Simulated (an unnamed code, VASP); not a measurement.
One calculation of BaHfO3, two programs

```
Ba Hf O
1.0
     2.97603   -2.97817    0.00000
     2.97603    2.97817    0.00000
     0.00000    0.00000    4.20002
Ba Hf O
1 1 3
Direct
  0.00000 0.00000 0.50000
  0.50000 0.50000 0.00000
  0.50000 0.00000 0.00000
  0.00000 0.50000 0.00000
  0.50000 0.50000 0.50000
```

Change from the starting cell: species swapped into the KAgF3 type (Cmmm, No. 65).

Alike in both runs: functional PBE; k mesh 3 × 3 × 3; occupations gaussian, width 0.15 eV; no spin polarisation.

The unnamed code relaxed the structure, and its values are those at the end. VASP's run is a single point on that final structure, the one shown.

```csv
,VASP,unnamed code
version,VASP 6.6.1,unnamed code
potentials or method,"VASP PAW PBE potentials, release 64 (Ba_sv, Hf_pv, O)","scalar-relativistic, plane waves, PAW"
plane-wave cutoff (eV),600,420
valence electrons in the cell,38,54
```

VASP gave:

```
gap on the k mesh at the Fermi level (eV) : 3.74
least direct gap on the mesh (eV)         : 3.74
pressure (GPa)                            : -0.6
```

Task: Estimate the unnamed code's values.

Result: gap on the k mesh at the Fermi level (eV): 3.72; least direct gap on the mesh (eV): 3.72; pressure (GPa): 0.1.

VASP's potentials hold 38 valence electrons a cell and the unnamed code's 54, so a difference there can come from the potentials and not from the codes.

The k mesh is coarse, so the values compare programs but aren't converged. Neither program's run includes spin-orbit coupling.

Time and hardware:

|  | unnamed code | VASP |
| --- | --- | --- |
| wall time | 10 s | not given |
| run on | 1 thread | 1 core |
| processor | Intel Xeon Platinum 8259CL (Skylake/Cascade Lake) | AMD EPYC 7R43 (Zen 3) |
| launch command | `dft run input.yaml --threads 1 --pin off --max-ram 2560MiB --backend cpu --events-out ev --progress --plain --runs-dir out` | `mpirun -np 1 vasp_std > vasp.out` |

Each time is that of a single run on a host shared with other jobs, which can slow it. The unnamed code's time covers its whole relaxation, of 5 steps. The unnamed code was a development build. These times show the scale of the cost.
